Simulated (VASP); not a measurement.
# TaAl4 (I4mm) in VASP: single point with PBE

Aim: the single point of TaAl4 with PBE.

Everything below comes from runs of VASP 6.6.1. Logs are shortened: lines on timing, memory, paths and dates and some standing lists are left out, and cuts for length are marked.

**1. The cell of the first run**

It takes space group I4mm (No. 107, tetragonal). The conventional cell has a = 6.237 Å, b = 6.237 Å, c = 5.794 Å, α = 90.00°, β = 90.00°, γ = 90.00°. Within 3.5 Å of Ta (site symmetry 4mm) lie 8 Al at 2.63 to 2.66 Å. Within 3.5 Å of Al (site symmetry m) lie 2 Ta at 2.63 to 2.66 Å and 6 Al at 2.91 to 3.29 Å.

**2. Single point, PBE, collinear spin, zero start**

INCAR

```
PREC     = Accurate       # precision mode
ENCUT    = 500            # plane-wave cutoff, eV
EDIFF    = 1E-6           # SCF threshold, eV
ISMEAR   = 0              # smearing method
SIGMA    = 0.1            # smearing width, eV
LREAL    = False          # projectors in reciprocal space
LASPH    = True           # aspherical terms in the spheres
NELM     = 200            # most SCF steps
ALGO     = Normal         # electronic algorithm
ISIF     = 2              # what is computed and relaxed
LWAVE    = False          # write WAVECAR
LCHARG   = False          # write CHGCAR
ISPIN    = 2              # spin polarisation
MAGMOM   = 0 0 0 0 0      # initial moments
LORBIT   = 11             # projections on sites
LMAXMIX  = 4              # l up to which the mixer works
GGA      = PE             # functional
NBANDS   = 24             # bands
GGA_COMPAT= False
```

KPOINTS

```
Automatic mesh
0
Gamma
  10 10 10
```

POSCAR

```
TaAl4
1.0
   -3.1184269247      3.1184269247      2.8967769514
    3.1184269247     -3.1184269247      2.8967769514
    3.1184269247      3.1184269247     -2.8967769514
Ta Al
1 4
Direct
    0.9792892813      0.9792892813      0.0000000000
    0.0190234049      0.4916637171      0.0000000000
    0.4916637171      0.0190234049      0.0000000000
    0.4916637171      0.4916637171      0.4726403122
    0.0190234049      0.0190234049      0.5273596878
```

Potentials or basis: VASP PAW PBE potentials, release 64 (Ta_pv, Al).

Launch:

```
$ cat potpaw_PBE.64/Ta_pv/POTCAR potpaw_PBE.64/Al/POTCAR > POTCAR
$ mpirun -np 1 vasp_std > vasp.out
```

OUTCAR:

```text
PREC = Accurate
   ENCUT = 500
   EDIFF = 1E-6
   ISMEAR = 0
   LREAL = False
   LASPH = True
   NELM = 200
   ISIF = 2
   ISPIN = 2
   LORBIT = 11
   GGA = PE

 ion  position               nearest neighbor table
   1  0.979  0.979  0.000-   5 2.63   4 2.63   2 2.63   3 2.63   3 2.66   2 2.66   4 2.66   5 2.66

   2  0.019  0.492  0.000-   1 2.63   1 2.66   3 2.91   3 2.91   4 2.95   5 2.95   5 3.29   4 3.29

   3  0.492  0.019  0.000-   1 2.63   1 2.66   2 2.91   2 2.91   4 2.95   5 2.95   4 3.29   5 3.29

   4  0.492  0.492  0.473-   1 2.63   1 2.66   5 2.91   5 2.91   2 2.95   3 2.95   3 3.29   2 3.29

   5  0.019  0.019  0.527-   1 2.63   1 2.66   4 2.91   4 2.91   3 2.95   2 2.95   3 3.29   2 3.29

  LATTYP: Found a body centered tetragonal cell.
 ALAT       =     6.2368538494
 C/A-ratio  =     0.9289225053

  Lattice vectors:

 A1 = (  -3.1184269247,   3.1184269247,   2.8967769514)
 A2 = (   3.1184269247,  -3.1184269247,   2.8967769514)
 A3 = (   3.1184269247,   3.1184269247,  -2.8967769514)

Analysis of symmetry for initial positions (statically):
=====================================================================
 Subroutine PRICEL returns:
 Original cell was already a primitive cell.

 Routine SETGRP: Setting up the symmetry group for a
 body centered tetragonal supercell.

 Subroutine GETGRP returns: Found  8 space group operations
 (whereof  8 operations were pure point group operations)
 out of a pool of 16 trial point group operations.

The static configuration has the point symmetry C_4v.

Analysis of symmetry for dynamics (positions and initial velocities):
=====================================================================
 Subroutine PRICEL returns:
 Original cell was already a primitive cell.

 Routine SETGRP: Setting up the symmetry group for a
 body centered tetragonal supercell.

 Subroutine GETGRP returns: Found  8 space group operations
 (whereof  8 operations were pure point group operations)
 out of a pool of 16 trial point group operations.

The dynamic configuration has the point symmetry C_4v.

Analysis of structural, dynamic, and magnetic symmetry:
=====================================================================
 Subroutine PRICEL returns:
 Original cell was already a primitive cell.

 Routine SETGRP: Setting up the symmetry group for a
 body centered tetragonal supercell.

 Subroutine GETGRP returns: Found  8 space group operations
 (whereof  8 operations were pure point group operations)
 out of a pool of 16 trial point group operations.

The overall configuration has the point symmetry C_4v.

 Subroutine INISYM returns: Found  8 space group operations
 (whereof  8 operations are pure point group operations),
 and found     1 'primitive' translations

----------------------------------------------------------------------------------------

                                     Primitive cell

  volume of cell :     112.6798

  direct lattice vectors                    reciprocal lattice vectors
    -3.118426925  3.118426925  2.896776951     0.000000000  0.160337251  0.172605626
     3.118426925 -3.118426925  2.896776951     0.160337251  0.000000000  0.172605626
     3.118426925  3.118426925 -2.896776951     0.160337251  0.160337251  0.000000000

  length of vectors
     5.276408786  5.276408786  5.276408786     0.235585942  0.235585942  0.226751115

  position of ions in fractional coordinates (direct lattice)
     0.979289281  0.979289281  0.000000000
     0.019023405  0.491663717  0.000000000
     0.491663717  0.019023405  0.000000000
     0.491663717  0.491663717  0.472640312
     0.019023405  0.019023405  0.527359688

  ion indices of the primitive-cell ions
   primitive index   ion index
                 1           1
                 2           2
                 3           3
                 4           4
                 5           5

[... 29 lines left out ...]
  0.100000  0.000000  0.000000      8.000000
  0.200000  0.000000  0.000000      8.000000
  0.300000  0.000000  0.000000      8.000000
  0.400000 -0.000000  0.000000      8.000000
  0.500000 -0.000000  0.000000      4.000000
[... 16 lines left out ...]
  0.300000  0.300000  0.000000      8.000000
  0.400000  0.300000  0.000000     16.000000
 [... further k-points ...]
   k-points           NKPTS =    102   k-points in BZ     NKDIM =    102   number of bands    NBANDS=     24
   number of dos      NEDOS =    301   number of ions     NIONS =      5
   total plane-waves  NPLWV =  64000
   dimension x,y,z NGX =    40 NGY =   40 NGZ =   40
   dimension x,y,z NGXF=    80 NGYF=   80 NGZF=   80
   ions per type =               1   4
   NGX,Y,Z   is equivalent  to a cutoff of  12.60, 12.60, 12.60 a.u.
   NGXF,Y,Z  is equivalent  to a cutoff of  25.21, 25.21, 25.21 a.u.
 SYSTEM =  unknown system
   PREC   = accura    normal or accurate (medium, high low for compatibility)
   ISTART =      0    job   : 0-new  1-cont  2-samecut
   ICHARG =      2    charge: 1-file 2-atom 10-const
   ISPIN  =      2    spin polarized calculation?
   LNONCOLLINEAR =      F non collinear calculations
   LSORBIT =      F    spin-orbit coupling
   LASPH  =      T    aspherical Exc in radial PAW
   ENCUT  =  500.0 eV  36.75 Ry    6.06 a.u.   9.62  9.62  9.62*2*pi/ulx,y,z
   NELM   =    200;   NELMIN=  2; NELMDL= -5     # of ELM steps
   EDIFF  = 0.1E-05   stopping-criterion for ELM
   LREAL  =      F    real-space projection
   EDIFFG = 0.1E-04   stopping-criterion for IOM
   NSW    =      0    number of steps for IOM
   IBRION =     -1    ionic relax: 0-MD 1-quasi-New 2-CG
   NFREE  =      0    steps in history (QN), initial steepest desc. (CG)
   ISIF   =      2    stress and relaxation
   ISYM   =      2    0-nonsym 1-usesym 2-fastsym
   POTIM  = 0.5000    time-step for ionic-motion
   TEBEG  =    0.0;   TEEND  =   0.0 temperature during run
   PSTRESS=    0.0 pullay stress
   NELECT =      23.0000    total number of electrons
   NUPDOWN=      -1.0000    fix difference up-down
   EMIN   =  10.00;   EMAX   =-10.00  energy-range for DOS
   EFERMI =   0.00;   METHOD = LEGACY
   ISMEAR =     0;   SIGMA  =   0.10  broadening in eV -4-tet -1-fermi 0-gaus
   EFERMI_NEDOS =   21; number of points for ismear=-14 and -15
   IALGO  =     38    algorithm
   IMIX   =      4    mixing-type and parameters
     AMIX     =   0.40;   BMIX     =  1.00
     AMIX_MAG =   1.60;   BMIX_MAG =  1.00
  volume/ion in A,a.u.               =      22.54       152.08
  Fermi-wavevector in a.u.,A,eV,Ry     =   0.963908  1.821521 12.641414  0.929118
  Thomas-Fermi vector in A             =   2.093493
   LORBIT       =     11    0 simple, 1 ext, 2 COOP (PROOUT), +10 PAW based schemes
   GGA     = PE    functional components
   LHFCALC =     F    Hartree Fock is set to
   AEXX    =    0.0000 exact exchange contribution
   IVDW    =     0    specifies the selected vdW correction
   LEPSILON=     F    determine dielectric tensor
   LRPA    =     F    only Hartree local field effects (RPA)
 spin polarized calculation
 Gauss-broadening in eV      SIGMA  =   0.10
  energy-cutoff  :      500.00
  volume of cell :      112.68
 maximum number of plane-waves:      2895
   NGX = 19   NGY = 19   NGZ = 19

 number of electron      23.0000000 magnetization       0.0000012

 number of electron      23.0000000 magnetization      -0.0000002

 Free energy of the ion-electron system (eV)
  ---------------------------------------------------
  ext. energy  EPLUGINS =         0.00000000
  ---------------------------------------------------
  free energy    TOTEN  =       -25.54078849 eV

  energy without entropy =      -25.52593313  energy(sigma->0) =      -25.53336081

 E-fermi :   3.8606     XC(G=0):  -9.3248

 val. band max:        3.8508119710   @ k =   0.5000   0.2000   0.0000
 cond. band min:       3.8669073690   @ k =   0.4000   0.3000   0.1000
 fundamental gap:      0.0160953980
 Fermi energy:         3.8606052955

 spin component 1

 k-point     1 :       0.0000    0.0000    0.0000
  band No.  band energies     occupation
      1     -29.3109      1.00000
      2     -29.2141      1.00000
      3     -29.2141      1.00000
      4      -4.1226      1.00000
      5       0.6987      1.00000
      6       1.3295      1.00000
[... 613 lines left out ...]
     22      10.8622      0.00000
     23      11.1810      0.00000

 [... further k-points ...]

 spin component 2

 k-point     1 :       0.0000    0.0000    0.0000
  band No.  band energies     occupation
      1     -29.3109      1.00000
      2     -29.2141      1.00000
      3     -29.2141      1.00000
      4      -4.1226      1.00000
      5       0.6987      1.00000
      6       1.3295      1.00000
[... 613 lines left out ...]
     22      10.8622      0.00000
     23      11.1810      0.00000

 [... further k-points ...]

 [bands above 23 left out]

------------------------ aborting loop because EDIFF is reached ----------------------------------------

  FORCE on cell =-STRESS in cart. coord.  units (eV):
  Direction    XX          YY          ZZ          XY          YZ          ZX
  --------------------------------------------------------------------------------------
  -------------------------------------------------------------------------------------
  Total        0.0066650      0.0066650     -0.0377823      0.0000000      0.0000000      0.0000000
  in kB        0.0947687      0.0947687     -0.5372208      0.0000000      0.0000000      0.0000000
  external PRESSURE =      -0.1158945 kB  Pullay stress =       0.0000000 kB

 VOLUME and BASIS-vectors are now :
 -----------------------------------------------------------------------------
  energy-cutoff  :      500.00
  volume of cell :      112.68
      direct lattice vectors                 reciprocal lattice vectors
    -3.118426925  3.118426925  2.896776951     0.000000000  0.160337251  0.172605626
     3.118426925 -3.118426925  2.896776951     0.160337251  0.000000000  0.172605626
     3.118426925  3.118426925 -2.896776951     0.160337251  0.160337251  0.000000000

 POSITION                                       TOTAL-FORCE (eV/Angst)
 -----------------------------------------------------------------------------------
      0.00000      0.00000      5.67357        -0.000000     -0.000000     -0.002080
      1.47389     -1.47389      1.47935        -0.000255      0.000255      0.000520
     -1.47389      1.47389      1.47935         0.000255     -0.000255      0.000520
      1.47389      1.47389      1.47935        -0.000255     -0.000255      0.000520
      1.64453      1.64453     -1.41743         0.000255      0.000255      0.000520
 -----------------------------------------------------------------------------------
    total drift:                                0.000000      0.000000      0.000030

  FREE ENERGIE OF THE ION-ELECTRON SYSTEM (eV)
  ---------------------------------------------------
  free  energy   TOTEN  =       -25.5407884946 eV

  energy  without entropy=      -25.5259331327  energy(sigma->0) =      -25.53336081

 total charge

# of ion       s       p       d       tot
------------------------------------------
    1        0.338   6.166   2.519   9.023
    2        0.464   0.332   0.000   0.796
    3        0.464   0.332   0.000   0.796
    4        0.464   0.332   0.000   0.796
    5        0.464   0.332   0.000   0.796
--------------------------------------------------
tot          2.193   7.493   2.519  12.205

 magnetization (x)

# of ion       s       p       d       tot
------------------------------------------
    1       -0.000  -0.000  -0.000  -0.000
    2       -0.000  -0.000   0.000  -0.000
    3       -0.000  -0.000   0.000  -0.000
    4       -0.000  -0.000   0.000  -0.000
    5       -0.000  -0.000   0.000  -0.000
--------------------------------------------------
tot         -0.000  -0.000  -0.000  -0.000
```

Wall time 9.1 min (1 thread of Oxide Virtual Turin-like, shared host); peak memory 0.51 GiB.

Results:

```
Free energy                                           : -25.5408 eV
Pressure                                              : 0.0 GPa
Net moment                                            : 0.00 μB per cell
Valence electrons inside the program's atomic spheres : Ta 9.02; Al 0.80
```

Forces in eV/Å, atoms in the order of the input:
```
Ta   0.000  0.000 -0.002
Al   0.000  0.000  0.001
Al   0.000  0.000  0.001
Al   0.000  0.000  0.001
Al   0.000  0.000  0.001
```

Levels at points of the mesh, in eV from the Fermi level:
Spin up:
| k point | band 8 | band 9 | band 10 | band 11 | band 12 | band 13 | band 14 | band 15 |
| --- | --- | --- | --- | --- | --- | --- | --- | --- |
| (0.00, 0.00, 0.00) | -0.40 | -0.27 | -0.27 | -0.16 | -0.16 | 0.36 | 0.65 | 0.81 |
| (0.50, 0.00, 0.00) | -2.08 | -0.95 | -0.53 | -0.39 | 0.06 | 1.84 | 2.98 | 3.06 |
| (0.50, 0.50, 0.00) | -2.00 | -0.87 | -0.61 | -0.43 | -0.34 | 1.40 | 2.35 | 3.21 |
| (0.50, 0.50, 0.50) | -3.07 | -2.94 | -1.01 | -0.73 | -0.73 | 3.15 | 3.50 | 3.57 |
Spin down:
```
           k point  band 7  band 8  band 9  band 10  band 11  band 12  band 13  band 14  band 15  band 16
(0.00, 0.00, 0.00)   -2.53   -0.40   -0.27    -0.27    -0.16    -0.16     0.36     0.65     0.81     2.54
(0.50, 0.00, 0.00)   -2.65   -2.08   -0.95    -0.53    -0.39     0.06     1.84     2.98     3.06     3.27
(0.50, 0.50, 0.00)   -2.28   -2.00   -0.87    -0.61    -0.43    -0.34     1.40     2.35     3.21     3.57
(0.50, 0.50, 0.50)   -3.67   -3.07   -2.94    -1.01    -0.73    -0.73     3.15     3.50     3.57     4.97
```

Caveat: no moment was typed at the start, so none could form; spin-orbit coupling is left out, which moves the levels of the heavy elements.
